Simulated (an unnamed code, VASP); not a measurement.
SrOs2: VASP beside the unnamed code

```
Sr Os
1.0
     3.55376    0.00000    0.00000
    -1.77688    3.07764    0.00000
     0.00000    0.00000    5.79381
Sr Os
1 2
Direct
  0.00000 0.00000 0.00000
  0.33333 0.66667 0.25000
  0.66667 0.33333 0.75000
```

Change from the starting cell: species swapped into the ZrSe2 type (P-3m1, No. 164).

Alike in both runs: task relaxation of cell and atoms; functional PBE; k mesh 6 × 6 × 4; occupations gaussian, width 0.1 eV; no spin polarisation.

|  | VASP | unnamed code |
| --- | --- | --- |
| version | VASP 6.6.1 | unnamed code |
| potentials or method | VASP PAW PBE potentials, release 64 (Sr_sv, Os) | scalar-relativistic, plane waves, PAW |
| plane-wave cutoff (eV) | 600 | 420 |
| valence electrons in the cell | 26 | 42 |

```csv
,VASP,unnamed code,unnamed code less VASP
"gap on the k mesh at the Fermi level, each at its own relaxed structure (eV)",none,none,-
relaxed volume (Å³/atom),24.85,24.93,+0.088
relaxed length of the cell vector where the two differ most in proportion (Å),4.125,4.132,+0.0069
```

A gap of «none» marks a metal or a gap that the smearing closes. VASP's potentials hold 26 valence electrons a cell and the unnamed code's 42, so a difference there can come from the potentials and not from the codes.

Spin-orbit coupling is off throughout. Noted on VASP's run: the volume moved by over 15 %.

Time and hardware:

- unnamed code: 46 s of wall time on 1 thread of an Arm Neoverse V1, started by `dft run input.yaml --threads 1 --pin off --max-ram 2048MiB --backend cpu --events-out ev --progress --plain --runs-dir out`.

Each run was timed once on a host shared with other jobs, which can slow it. The unnamed code's time covers its whole relaxation, of 20 steps. The unnamed code was a development build.
